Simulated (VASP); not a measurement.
# Ag in VASP: single point with PBE

Aim: the single point of Ag with PBE.

Program: VASP 6.6.1. These are calculated values, not measurements. Logs are shortened: lines on timing, memory, paths and dates and some standing lists are left out, and cuts for length are marked.

**1. The cell of the first run**

The cell holds a sublattice, 1 atom: a = 4.362 Å, b = 4.362 Å, c = 4.362 Å, α = 60.00°, β = 60.00°, γ = 60.00°.

**2. Single point, PBE**

Contents of INCAR:

```
SYSTEM = Ag
PREC = Accurate
ENCUT = 400
EDIFF = 1E-6
ISMEAR = 0
SIGMA = 0.1
LREAL = .False.
LASPH = .True.
NELM = 120
ALGO = Normal
ISIF = 2
LWAVE = .False.
LCHARG = .False.
GGA = PE
NBANDS = 12
GGA_COMPAT = .False.
```

Contents of KPOINTS:

```
Automatic mesh
0
Gamma
  8 8 8
  0 0 0
```

Contents of POSCAR:

```
Ag
1.0
    0.0000000000      3.0845000000      3.0845000000
    3.0845000000      0.0000000000      3.0845000000
    3.0845000000      3.0845000000      0.0000000000
Ag
1
Direct
    0.0000000000      0.0000000000      0.0000000000
```

Potentials or basis: VASP PAW PBE potentials, release 64 (Ag).

The run is started by

```console
cat potpaw_PBE.64/Ag/POTCAR > POTCAR
mpirun -np 1 vasp_std > vasp.out
```

OUTCAR:

```text
SYSTEM = Ag
   PREC = Accurate
   ENCUT = 400
   EDIFF = 1E-6
   ISMEAR = 0
   LREAL = .False.
   LASPH = .True.
   NELM = 120
   ISIF = 2
   GGA = PE

 ion  position               nearest neighbor table
   1  0.000  0.000  0.000-

  LATTYP: Found a face centered cubic cell.
 ALAT       =     6.1690000000

  Lattice vectors:

 A1 = (   0.0000000000,   3.0845000000,   3.0845000000)
 A2 = (   3.0845000000,   0.0000000000,   3.0845000000)
 A3 = (   3.0845000000,   3.0845000000,   0.0000000000)

Analysis of symmetry for initial positions (statically):
=====================================================================
 Subroutine PRICEL returns:
 Original cell was already a primitive cell.

 Routine SETGRP: Setting up the symmetry group for a
 face centered cubic supercell.

 Subroutine GETGRP returns: Found 48 space group operations
 (whereof 48 operations were pure point group operations)
 out of a pool of 48 trial point group operations.

The static configuration has the point symmetry O_h .

Analysis of symmetry for dynamics (positions and initial velocities):
=====================================================================
 Subroutine PRICEL returns:
 Original cell was already a primitive cell.

 Routine SETGRP: Setting up the symmetry group for a
 face centered cubic supercell.

 Subroutine GETGRP returns: Found 48 space group operations
 (whereof 48 operations were pure point group operations)
 out of a pool of 48 trial point group operations.

The dynamic configuration has the point symmetry O_h .

 Subroutine INISYM returns: Found 48 space group operations
 (whereof 48 operations are pure point group operations),
 and found     1 'primitive' translations

----------------------------------------------------------------------------------------

                                     Primitive cell

  volume of cell :      58.6927

  direct lattice vectors                    reciprocal lattice vectors
     0.000000000  3.084500000  3.084500000    -0.162100827  0.162100827  0.162100827
     3.084500000  0.000000000  3.084500000     0.162100827 -0.162100827  0.162100827
     3.084500000  3.084500000  0.000000000     0.162100827  0.162100827 -0.162100827

  length of vectors
     4.362141733  4.362141733  4.362141733     0.280766868  0.280766868  0.280766868

  position of ions in fractional coordinates (direct lattice)
     0.000000000  0.000000000  0.000000000

  ion indices of the primitive-cell ions
   primitive index   ion index
                 1           1

----------------------------------------------------------------------------------------

 KPOINTS: Automatic mesh

Automatic generation of k-mesh.
 Grid dimensions read from file:
 generate k-points for:    8    8    8

 Generating k-lattice:

  Cartesian coordinates                     Fractional coordinates (reciprocal lattice)
    -0.020262603  0.020262603  0.020262603     0.125000000  0.000000000  0.000000000
     0.020262603 -0.020262603  0.020262603     0.000000000  0.125000000  0.000000000
     0.020262603  0.020262603 -0.020262603     0.000000000  0.000000000  0.125000000

  Length of vectors
     0.035095858  0.035095858  0.035095858

  Shift w.r.t. Gamma in fractional coordinates (k-lattice)
     0.000000000  0.000000000  0.000000000

 Subroutine IBZKPT returns following result:
 ===========================================

 Found     29 irreducible k-points:

 Following reciprocal coordinates:
            Coordinates               Weight
  0.000000  0.000000  0.000000      1.000000
  0.125000  0.000000  0.000000      8.000000
  0.250000  0.000000  0.000000      8.000000
  0.375000  0.000000  0.000000      8.000000
  0.500000  0.000000  0.000000      4.000000
  0.125000  0.125000  0.000000      6.000000
[... 16 lines left out ...]
  0.500000  0.250000  0.125000     48.000000
 -0.375000  0.250000  0.125000     24.000000
 [... further k-points ...]
   k-points           NKPTS =     29   k-points in BZ     NKDIM =     29   number of bands    NBANDS=     12
   number of dos      NEDOS =    301   number of ions     NIONS =      1
   total plane-waves  NPLWV =  21952
   dimension x,y,z NGX =    28 NGY =   28 NGZ =   28
   dimension x,y,z NGXF=    56 NGYF=   56 NGZF=   56
   ions per type =               1
   NGX,Y,Z   is equivalent  to a cutoff of  10.67, 10.67, 10.67 a.u.
   NGXF,Y,Z  is equivalent  to a cutoff of  21.34, 21.34, 21.34 a.u.
 SYSTEM =  Ag
   PREC   = accura    normal or accurate (medium, high low for compatibility)
   ISTART =      0    job   : 0-new  1-cont  2-samecut
   ICHARG =      2    charge: 1-file 2-atom 10-const
   ISPIN  =      1    spin polarized calculation?
   LNONCOLLINEAR =      F non collinear calculations
   LSORBIT =      F    spin-orbit coupling
   LASPH  =      T    aspherical Exc in radial PAW
   ENCUT  =  400.0 eV  29.40 Ry    5.42 a.u.   7.11  7.11  7.11*2*pi/ulx,y,z
   NELM   =    120;   NELMIN=  2; NELMDL= -5     # of ELM steps
   EDIFF  = 0.1E-05   stopping-criterion for ELM
   LREAL  =      F    real-space projection
   EDIFFG = 0.1E-04   stopping-criterion for IOM
   NSW    =      0    number of steps for IOM
   IBRION =     -1    ionic relax: 0-MD 1-quasi-New 2-CG
   NFREE  =      0    steps in history (QN), initial steepest desc. (CG)
   ISIF   =      2    stress and relaxation
   ISYM   =      2    0-nonsym 1-usesym 2-fastsym
   POTIM  = 0.5000    time-step for ionic-motion
   TEBEG  =    0.0;   TEEND  =   0.0 temperature during run
   PSTRESS=    0.0 pullay stress
   NELECT =      11.0000    total number of electrons
   NUPDOWN=      -1.0000    fix difference up-down
   EMIN   =  10.00;   EMAX   =-10.00  energy-range for DOS
   EFERMI =   0.00;   METHOD = LEGACY
   ISMEAR =     0;   SIGMA  =   0.10  broadening in eV -4-tet -1-fermi 0-gaus
   EFERMI_NEDOS =   21; number of points for ismear=-14 and -15
   IALGO  =     38    algorithm
   IMIX   =      4    mixing-type and parameters
     AMIX     =   0.40;   BMIX     =  1.00
     AMIX_MAG =   1.60;   BMIX_MAG =  1.00
  volume/ion in A,a.u.               =      58.69       396.08
  Fermi-wavevector in a.u.,A,eV,Ry     =   0.936866  1.770421 11.942085  0.877718
  Thomas-Fermi vector in A             =   2.063919
   LORBIT       =      0    0 simple, 1 ext, 2 COOP (PROOUT), +10 PAW based schemes
   GGA     = PE    functional components
   LHFCALC =     F    Hartree Fock is set to
   AEXX    =    0.0000 exact exchange contribution
   IVDW    =     0    specifies the selected vdW correction
   LEPSILON=     F    determine dielectric tensor
   LRPA    =     F    only Hartree local field effects (RPA)
 non-spin polarized calculation
 Gauss-broadening in eV      SIGMA  =   0.10
  energy-cutoff  :      400.00
  volume of cell :       58.69
 maximum number of plane-waves:      1090
   NGX = 15   NGY = 15   NGZ = 15

 number of electron      10.9999991 magnetization

 Free energy of the ion-electron system (eV)
  ---------------------------------------------------
  ext. energy  EPLUGINS =         0.00000000
  ---------------------------------------------------
  free energy    TOTEN  =        -0.87404650 eV

  energy without entropy =       -0.87197580  energy(sigma->0) =       -0.87301115

 E-fermi :  -0.6964     XC(G=0):  -6.3931

 val. band max:       -0.7605990704   @ k =   0.3750   0.3750   0.0000
 cond. band min:      -0.5412025967   @ k =   0.5000   0.3750   0.1250
 fundamental gap:      0.2193964738
 Fermi energy:        -0.6964126866

 k-point     1 :       0.0000    0.0000    0.0000
  band No.  band energies     occupation
      1      -3.9175      2.00000
      2      -3.9175      2.00000
      3      -3.9175      2.00000
      4      -3.8336      2.00000
      5      -3.8336      2.00000
      6      -3.0213      2.00000
      7       8.2388      0.00000
      8       8.2388      0.00000
      9       8.2388      0.00000
     10      10.3912      0.00000
     11      10.7544      0.00000
     12      11.2958      0.00000

 k-point     2 :       0.1250    0.0000    0.0000
  band No.  band energies     occupation
      1      -3.9227      2.00000
      2      -3.9061      2.00000
      3      -3.9061      2.00000
      4      -3.8343      2.00000
      5      -3.8343      2.00000
      6      -2.8317      2.00000
      7       6.5887      0.00000
      8       8.0170      0.00000
      9       8.0170      0.00000
     10       9.7873      0.00000
     11      11.4957      0.00000
     12      11.7006      0.00000

 k-point     3 :       0.2500    0.0000    0.0000
  band No.  band energies     occupation
      1      -3.9449      2.00000
      2      -3.8979      2.00000
      3      -3.8979      2.00000
      4      -3.8164      2.00000
      5      -3.8164      2.00000
      6      -2.2539      2.00000
      7       4.2441      0.00000
      8       7.6165      0.00000
      9       7.6165      0.00000
     10       9.4300      0.00000
     11      11.1491      0.00000
     12      11.3402      0.00000
[... 286 lines left out ...]
 k-point    23 :       0.5000    0.2500    0.1250
  band No.  band energies     occupation
      1      -3.9452      2.00000
      2      -3.9187      2.00000
      3      -3.8651      2.00000
      4      -3.8214      2.00000
      5      -3.7764      2.00000
      6      -0.8463      1.96596
      7       2.6340      0.00000
      8       4.6511      0.00000
      9       6.0233      0.00000
     10       9.1634      0.00000
     11      10.6065      0.00000
     12      11.6001      0.00000

 k-point    24 :      -0.3750    0.2500    0.1250
  band No.  band energies     occupation
      1      -3.9392      2.00000
      2      -3.9322      2.00000
      3      -3.8539      2.00000
      4      -3.8276      2.00000
      5      -3.7649      2.00000
      6      -0.0841      0.00000
      7       1.5388      0.00000
      8       4.6233      0.00000
      9       5.6628      0.00000
     10       9.1169      0.00000
     11      10.4584      0.00000
     12      13.2646      0.00000

 [... further k-points ...]
[... 5 lines left out ...]
  --------------------------------------------------------------------------------------
  -------------------------------------------------------------------------------------
  Total       -1.3144585     -1.3144585     -1.3144585      0.0000000     -0.0000000      0.0000000
  in kB      -35.8817103    -35.8817103    -35.8817103      0.0000000     -0.0000000      0.0000000
  external PRESSURE =     -35.8817103 kB  Pullay stress =       0.0000000 kB

 VOLUME and BASIS-vectors are now :
 -----------------------------------------------------------------------------
  energy-cutoff  :      400.00
  volume of cell :       58.69
      direct lattice vectors                 reciprocal lattice vectors
     0.000000000  3.084500000  3.084500000    -0.162100827  0.162100827  0.162100827
     3.084500000  0.000000000  3.084500000     0.162100827 -0.162100827  0.162100827
     3.084500000  3.084500000  0.000000000     0.162100827  0.162100827 -0.162100827

 POSITION                                       TOTAL-FORCE (eV/Angst)
 -----------------------------------------------------------------------------------
      0.00000      0.00000      0.00000         0.000000     -0.000000      0.000000
 -----------------------------------------------------------------------------------
    total drift:                               -0.000000     -0.000000     -0.000000

  FREE ENERGIE OF THE ION-ELECTRON SYSTEM (eV)
  ---------------------------------------------------
  free  energy   TOTEN  =        -0.8740464961 eV

  energy  without entropy=       -0.8719757980  energy(sigma->0) =       -0.87301115
```

It took 11 s on 1 thread of Intel Xeon Platinum 8259CL at 2.50GHz (Skylake/Cascade Lake), shared host; peak memory 0.15 GiB.

What came out:

```yaml
Free_energy: -0.8740 eV
Pressure: -3.6 GPa
```
